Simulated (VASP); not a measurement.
# Rb (Im-3m) in VASP: further runs

Rb is run at these levels: revPBE; tasks: single point.

Program: VASP 6.6.1. These are calculated values, not measurements. Logs are shortened: lines on timing, memory, paths and dates and some standing lists are left out, and cuts for length are marked.

## 1. The cell of the first run

The structure is cubic, space group Im-3m (No. 229). Conventional cell: a = 5.914 Å, b = 5.914 Å, c = 5.914 Å, α = 90.00°, β = 90.00°, γ = 90.00°.

## 2. Single point, revPBE (103.40 Å³/atom)

INCAR

```
PREC = Accurate
ENCUT = 520
EDIFF = 1E-6
ISMEAR = -1
SIGMA = 0.1
LREAL = False
LASPH = True
NELM = 80
ALGO = Normal
ISIF = 2
LWAVE = False
LCHARG = False
GGA = RE
NBANDS = 10
```

KPOINTS

```
regular mesh
0
Gamma
  13 13 13
```

POSCAR

```
Rb
1.0
   -2.9567895867      2.9567895867      2.9567895867
    2.9567895867     -2.9567895867      2.9567895867
    2.9567895867      2.9567895867     -2.9567895867
Rb
1
Direct
    0.0000000000      0.0000000000      0.0000000000
```

Potentials or basis: VASP PAW PBE potentials, release 64 (Rb_sv).

Launch:

```console
> cat potpaw_PBE.64/Rb_sv/POTCAR > POTCAR
> mpirun -np 1 vasp_std > vasp.out
```

OUTCAR:

```text
PREC = Accurate
   ENCUT = 520
   EDIFF = 1E-6
   ISMEAR = -1
   LREAL = False
   LASPH = True
   NELM = 80
   ISIF = 2
   GGA = RE

 ion  position               nearest neighbor table
   1  0.000  0.000  0.000-

  LATTYP: Found a body centered cubic cell.
 ALAT       =     5.9135791734

  Lattice vectors:

 A1 = (  -2.9567895867,   2.9567895867,   2.9567895867)
 A2 = (   2.9567895867,  -2.9567895867,   2.9567895867)
 A3 = (   2.9567895867,   2.9567895867,  -2.9567895867)

Analysis of symmetry for initial positions (statically):
=====================================================================
 Subroutine PRICEL returns:
 Original cell was already a primitive cell.

 Routine SETGRP: Setting up the symmetry group for a
 body centered cubic supercell.

 Subroutine GETGRP returns: Found 48 space group operations
 (whereof 48 operations were pure point group operations)
 out of a pool of 48 trial point group operations.

The static configuration has the point symmetry O_h .

Analysis of symmetry for dynamics (positions and initial velocities):
=====================================================================
 Subroutine PRICEL returns:
 Original cell was already a primitive cell.

 Routine SETGRP: Setting up the symmetry group for a
 body centered cubic supercell.

 Subroutine GETGRP returns: Found 48 space group operations
 (whereof 48 operations were pure point group operations)
 out of a pool of 48 trial point group operations.

The dynamic configuration has the point symmetry O_h .

 Subroutine INISYM returns: Found 48 space group operations
 (whereof 48 operations are pure point group operations),
 and found     1 'primitive' translations

----------------------------------------------------------------------------------------

                                     Primitive cell

  volume of cell :     103.4002

  direct lattice vectors                    reciprocal lattice vectors
    -2.956789587  2.956789587  2.956789587     0.000000000  0.169102327  0.169102327
     2.956789587 -2.956789587  2.956789587     0.169102327  0.000000000  0.169102327
     2.956789587  2.956789587 -2.956789587     0.169102327  0.169102327  0.000000000

  length of vectors
     5.121309791  5.121309791  5.121309791     0.239146804  0.239146804  0.239146804

  position of ions in fractional coordinates (direct lattice)
     0.000000000  0.000000000  0.000000000

  ion indices of the primitive-cell ions
   primitive index   ion index
                 1           1

----------------------------------------------------------------------------------------

 KPOINTS: regular mesh

Automatic generation of k-mesh.
 Grid dimensions read from file:
 generate k-points for:   13   13   13

 Generating k-lattice:

  Cartesian coordinates                     Fractional coordinates (reciprocal lattice)
     0.000000000  0.013007871  0.013007871     0.076923077  0.000000000  0.000000000
     0.013007871  0.000000000  0.013007871     0.000000000  0.076923077  0.000000000
     0.013007871  0.013007871  0.000000000     0.000000000  0.000000000  0.076923077

  Length of vectors
     0.018395908  0.018395908  0.018395908

  Shift w.r.t. Gamma in fractional coordinates (k-lattice)
     0.000000000  0.000000000  0.000000000

 Subroutine IBZKPT returns following result:
 ===========================================

 Found     84 irreducible k-points:

 Following reciprocal coordinates:
            Coordinates               Weight
  0.000000  0.000000  0.000000      1.000000
  0.076923  0.000000  0.000000     12.000000
  0.153846  0.000000  0.000000     12.000000
  0.230769  0.000000  0.000000     12.000000
  0.307692  0.000000  0.000000     12.000000
  0.384615  0.000000  0.000000     12.000000
[... 16 lines left out ...]
  0.153846  0.076923  0.076923     24.000000
  0.230769  0.076923  0.076923     24.000000
 [... further k-points ...]
   k-points           NKPTS =     84   k-points in BZ     NKDIM =     84   number of bands    NBANDS=     10
   number of dos      NEDOS =    301   number of ions     NIONS =      1
   total plane-waves  NPLWV =  64000
   dimension x,y,z NGX =    40 NGY =   40 NGZ =   40
   dimension x,y,z NGXF=    80 NGYF=   80 NGZF=   80
   ions per type =               1
   NGX,Y,Z   is equivalent  to a cutoff of  12.98, 12.98, 12.98 a.u.
   NGXF,Y,Z  is equivalent  to a cutoff of  25.97, 25.97, 25.97 a.u.
 SYSTEM =  unknown system
   PREC   = accura    normal or accurate (medium, high low for compatibility)
   ISTART =      0    job   : 0-new  1-cont  2-samecut
   ICHARG =      2    charge: 1-file 2-atom 10-const
   ISPIN  =      1    spin polarized calculation?
   LNONCOLLINEAR =      F non collinear calculations
   LSORBIT =      F    spin-orbit coupling
   LASPH  =      T    aspherical Exc in radial PAW
   ENCUT  =  520.0 eV  38.22 Ry    6.18 a.u.   9.52  9.52  9.52*2*pi/ulx,y,z
   NELM   =     80;   NELMIN=  2; NELMDL= -5     # of ELM steps
   EDIFF  = 0.1E-05   stopping-criterion for ELM
   LREAL  =      F    real-space projection
   EDIFFG = 0.1E-04   stopping-criterion for IOM
   NSW    =      0    number of steps for IOM
   IBRION =     -1    ionic relax: 0-MD 1-quasi-New 2-CG
   NFREE  =      0    steps in history (QN), initial steepest desc. (CG)
   ISIF   =      2    stress and relaxation
   ISYM   =      2    0-nonsym 1-usesym 2-fastsym
   POTIM  = 0.5000    time-step for ionic-motion
   TEBEG  =    0.0;   TEEND  =   0.0 temperature during run
   PSTRESS=    0.0 pullay stress
   NELECT =       9.0000    total number of electrons
   NUPDOWN=      -1.0000    fix difference up-down
   EMIN   =  10.00;   EMAX   =-10.00  energy-range for DOS
   EFERMI =   0.00;   METHOD = LEGACY
   ISMEAR =    -1;   SIGMA  =   0.10  broadening in eV -4-tet -1-fermi 0-gaus
   EFERMI_NEDOS =   21; number of points for ismear=-14 and -15
   IALGO  =     38    algorithm
   IMIX   =      4    mixing-type and parameters
     AMIX     =   0.40;   BMIX     =  1.00
     AMIX_MAG =   1.60;   BMIX_MAG =  1.00
  volume/ion in A,a.u.               =     103.40       697.78
  Fermi-wavevector in a.u.,A,eV,Ry     =   0.725519  1.371031  7.161798  0.526377
  Thomas-Fermi vector in A             =   1.816261
   LORBIT       =      0    0 simple, 1 ext, 2 COOP (PROOUT), +10 PAW based schemes
   GGA     = RE    functional components
   LHFCALC =     F    Hartree Fock is set to
   AEXX    =    0.0000 exact exchange contribution
   IVDW    =     0    specifies the selected vdW correction
   LEPSILON=     F    determine dielectric tensor
   LRPA    =     F    only Hartree local field effects (RPA)
 non-spin polarized calculation
  energy-cutoff  :      520.00
  volume of cell :      103.40
 maximum number of plane-waves:      2808
 NGX is ok and might be reduce to    40

 number of electron       9.0000000 magnetization

 Free energy of the ion-electron system (eV)
  ---------------------------------------------------
  ext. energy  EPLUGINS =         0.00000000
  ---------------------------------------------------
  free energy    TOTEN  =        -0.84833148 eV

  energy without entropy =       -0.81688392  energy(sigma->0) =       -0.83260770

 E-fermi :  -0.1457     XC(G=0):  -5.0591

 val. band max:       -0.1578646410   @ k =  -0.3077   0.3077   0.3077
 cond. band min:      -0.1215529668   @ k =  -0.3846   0.4615   0.0769
 fundamental gap:      0.0363116742
 Fermi energy:        -0.1456899102

 k-point     1 :       0.0000    0.0000    0.0000
  band No.  band energies     occupation
      1     -29.1748      2.00000
      2     -13.2335      2.00000
      3     -13.2335      2.00000
      4     -13.2335      2.00000
      5      -1.9459      2.00000
      6       3.4524      0.00000
      7       3.4524      0.00000
      8       3.4524      0.00000
      9       4.2806      0.00000
     10       4.2806      0.00000

 k-point     2 :       0.0769    0.0000    0.0000
  band No.  band energies     occupation
      1     -29.1747      2.00000
      2     -13.2369      2.00000
      3     -13.2346      2.00000
      4     -13.2334      2.00000
      5      -1.8837      2.00000
      6       3.3451      0.00000
      7       3.3564      0.00000
      8       3.5067      0.00000
      9       4.1287      0.00000
     10       4.2506      0.00000

 k-point     3 :       0.1538    0.0000    0.0000
  band No.  band energies     occupation
      1     -29.1743      2.00000
      2     -13.2463      2.00000
      3     -13.2378      2.00000
      4     -13.2334      2.00000
      5      -1.6999      2.00000
      6       2.9480      0.00000
      7       3.1334      0.00000
      8       3.6682      0.00000
      9       4.0404      0.00000
     10       4.1957      0.00000

 k-point     4 :       0.2308    0.0000    0.0000
  band No.  band energies     occupation
      1     -29.1738      2.00000
      2     -13.2596      2.00000
      3     -13.2424      2.00000
      4     -13.2334      2.00000
      5      -1.4023      1.99999
      6       2.3913      0.00000
      7       2.8843      0.00000
      8       3.9319      0.00000
      9       4.0972      0.00000
     10       4.1737      0.00000
[... 222 lines left out ...]
 k-point    22 :       0.0769    0.0769    0.0769
  band No.  band energies     occupation
      1     -29.1741      2.00000
      2     -13.2531      2.00000
      3     -13.2359      2.00000
      4     -13.2359      2.00000
      5      -1.5794      2.00000
      6       2.8271      0.00000
      7       2.8271      0.00000
      8       3.7599      0.00000
      9       4.1924      0.00000
     10       4.1924      0.00000

 k-point    23 :       0.1538    0.0769    0.0769
  band No.  band energies     occupation
      1     -29.1737      2.00000
      2     -13.2643      2.00000
      3     -13.2406      2.00000
      4     -13.2361      2.00000
      5      -1.2853      1.99998
      6       2.3514      0.00000
      7       2.5673      0.00000
      8       3.9235      0.00000
      9       4.2300      0.00000
     10       4.3391      0.00000

 k-point    24 :       0.2308    0.0769    0.0769
  band No.  band energies     occupation
      1     -29.1732      2.00000
      2     -13.2751      2.00000
      3     -13.2465      2.00000
      4     -13.2363      2.00000
      5      -0.8910      1.99884
      6       1.8277      0.00000
      7       2.3634      0.00000
      8       3.9767      0.00000
      9       4.3556      0.00000
     10       4.4523      0.00000

 [... further k-points ...]
[... 5 lines left out ...]
  --------------------------------------------------------------------------------------
  -------------------------------------------------------------------------------------
  Total       -0.0530270     -0.0530270     -0.0530270      0.0000000      0.0000000     -0.0000000
  in kB       -0.8216488     -0.8216488     -0.8216488      0.0000000      0.0000000     -0.0000000
  external PRESSURE =      -0.8216488 kB  Pullay stress =       0.0000000 kB

 VOLUME and BASIS-vectors are now :
 -----------------------------------------------------------------------------
  energy-cutoff  :      520.00
  volume of cell :      103.40
      direct lattice vectors                 reciprocal lattice vectors
    -2.956789587  2.956789587  2.956789587     0.000000000  0.169102327  0.169102327
     2.956789587 -2.956789587  2.956789587     0.169102327  0.000000000  0.169102327
     2.956789587  2.956789587 -2.956789587     0.169102327  0.169102327  0.000000000

 POSITION                                       TOTAL-FORCE (eV/Angst)
 -----------------------------------------------------------------------------------
      0.00000      0.00000      0.00000         0.000000     -0.000000      0.000000
 -----------------------------------------------------------------------------------
    total drift:                               -0.000000      0.000000     -0.000000

  FREE ENERGIE OF THE ION-ELECTRON SYSTEM (eV)
  ---------------------------------------------------
  free  energy   TOTEN  =        -0.8483314781 eV

  energy  without entropy=       -0.8168839242  energy(sigma->0) =       -0.83260770
```

It took 44 s on 1 thread of Intel Xeon 8481C, shared host; peak memory 0.27 GiB.

Results:

```
Free energy            : -0.8483 eV
Pressure               : -0.1 GPa
Band gap on the k mesh : zero (an odd number of electrons rules out a gap without spin polarisation)
```

Levels at points of the mesh, in eV from the Fermi level:
```
           k point  band 1  band 2  band 3  band 4  band 5  band 6  band 7  band 8  band 9
(0.00, 0.00, 0.00)  -29.03  -13.09  -13.09  -13.09   -1.80    3.60    3.60    3.60    4.43
```

Caveat: the PAW data sets were made with another functional, which shifts forces and pressure a little.

## 3. Single point, revPBE (91.47 Å³/atom)

This run uses another cell than the first one, of 91.47 Å³/atom.

INCAR

```
  PREC = Accurate
  ENCUT = 520
  EDIFF = 1E-7
  ISMEAR = -1
  SIGMA = 0.1
  LREAL = False
  LASPH = True
  NELM = 100
  ALGO = Normal
  ISIF = 2
  LWAVE = False
  LCHARG = True
  GGA = RE
  LELF = True
  LVHAR = True
  NBANDS = 10
```

KPOINTS is that of step 2.

POSCAR

```
Rb
1.0
   -2.8383890064      2.8383890064      2.8383890064
    2.8383890064     -2.8383890064      2.8383890064
    2.8383890064      2.8383890064     -2.8383890064
Rb
1
Direct
    0.0000000000      0.0000000000      0.0000000000
```

Potentials or basis: VASP PAW PBE potentials, release 64 (Rb_sv).

Launch:

```console
> cat potpaw_PBE.64/Rb_sv/POTCAR > POTCAR
> mpirun -np 1 vasp_std > vasp.out
```

Run time: 40 s. Hardware: 1 thread of Intel Xeon 8481C, shared host; peak memory 0.27 GiB.

It converged, with:

| Quantity | Value |
| --- | --- |
| Free energy | -0.8440 eV |
| Pressure | 0.2 GPa |
| Band gap on the k mesh | zero (an odd number of electrons rules out a gap without spin polarisation) |

Levels at points of the mesh, in eV from the Fermi level:
```
           k point  band 1  band 2  band 3  band 4  band 5  band 6  band 7  band 8  band 9
(0.00, 0.00, 0.00)  -28.96  -13.01  -13.01  -13.01   -1.96    3.72    3.72    3.72    4.62
```

Caveat: the PAW data sets were made with another functional, which shifts forces and pressure a little.

## 4. Single point, revPBE (87.49 Å³/atom)

This run uses another cell than the first one, of 87.49 Å³/atom.

INCAR

```
PREC = Accurate
ENCUT = 520
EDIFF = 1E-6
ISMEAR = -1
SIGMA = 0.1
LREAL = False
LASPH = True
NELM = 100
ALGO = Normal
ISIF = 2
LWAVE = False
LCHARG = False
GGA = RE
NBANDS = 10
```

KPOINTS

```
Automatic mesh
0
Gamma
  13 13 13
```

POSCAR

```
Rb
1.0
   -2.7966419273      2.7966419273      2.7966419273
    2.7966419273     -2.7966419273      2.7966419273
    2.7966419273      2.7966419273     -2.7966419273
Rb
1
Direct
    0.0000000000      0.0000000000      0.0000000000
```

Launch:

```console
> cat potpaw_PBE.64/Rb_sv/POTCAR > POTCAR
> mpirun -np 1 vasp_std > vasp.out
```

It took 28 s on 1 thread of Intel Xeon 8481C, shared host; peak memory 0.24 GiB.

The run converged. Its results:

| Quantity | Value |
| --- | --- |
| Free energy | -0.8364 eV |
| Pressure | 0.4 GPa |
| Band gap on the k mesh | zero (an odd number of electrons rules out a gap without spin polarisation) |

Levels at points of the mesh, in eV from the Fermi level:
```
           k point  band 1  band 2  band 3  band 4  band 5  band 6  band 7  band 8  band 9
(0.00, 0.00, 0.00)  -28.94  -12.98  -12.98  -12.98   -2.02    3.76    3.76    3.76    4.69
```

Caveat: the PAW data sets were made with another functional, which shifts forces and pressure a little.

## 5. The runs side by side

| cell | gap on the mesh (eV) | pressure (GPa) |
| --- | --- | --- |
| a = 5.121 Å, angles 109.5°, 1 atom | none | -0.1 |
| a = 4.916 Å, angles 109.5°, 1 atom | none | 0.2 |
| a = 4.844 Å, angles 109.5°, 1 atom | none | 0.4 |

Alike in all rows: task single point; level revPBE; potentials or basis VASP PAW PBE potentials, release 64 (Rb_sv); no spin polarisation; k mesh 13 × 13 × 13; cutoff (eV) 520; smearing fermi-dirac 0.1 eV.

Caveats: the PAW data sets were made with another functional, which shifts forces and pressure a little.

Absolute energies hang on the potentials; compare differences alone.

The gap in the log of VASP goes by the Fermi energy; the results here count the filled bands.